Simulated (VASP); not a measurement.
A run of VASP 6.6.1 is set up as follows.

Contents of INCAR:

```
SYSTEM = PbS
  ALGO = Normal
  EDIFF = 1E-6
  ENCUT = 500
  GGA = PE
  GGA_COMPAT = .False.
  ISIF = 2
  ISMEAR = 0
  LASPH = .True.
  LCHARG = .False.
  LREAL = .False.
  LWAVE = .False.
  NBANDS = 28
  NELM = 120
  PREC = Accurate
  SIGMA = 0.02
```

File KPOINTS:

```
k-points
0
Gamma
  8 8 6
  0 0 0
```

POSCAR

```
PbS
1.0
    4.2489155439      0.0000000000      0.0000000000
    0.0000000000      4.2489155439      0.0000000000
    0.0000000000      0.0000000000      6.0088740516
Pb S
2 2
Direct
    0.0000000000      0.0000000000      0.0000000000
    0.5000000000      0.5000000000      0.5000000000
    0.5000000000      0.5000000000      0.0000000000
    0.0000000000      0.0000000000      0.5000000000
```

Potentials or basis: VASP PAW PBE potentials, release 64 (Pb_d, S).

Command:

```sh
$ cat potpaw_PBE.64/Pb_d/POTCAR potpaw_PBE.64/S/POTCAR > POTCAR
$ mpirun -np 1 vasp_std > vasp.out
```

Question: Predict the pressure.

Answer: -0.1 GPa.

Question: What does it give for the band gap on the k mesh?

Answer: 0.50 eV.

Caveat: spin-orbit coupling is left out, which moves the levels of the heavy elements. A k mesh can miss the band edges.

The PBE single point behind this (4 atoms in its input) needed 94 s of wall time on one MPI rank of Intel Xeon 8481C. The host was shared with other jobs, which can slow a run.
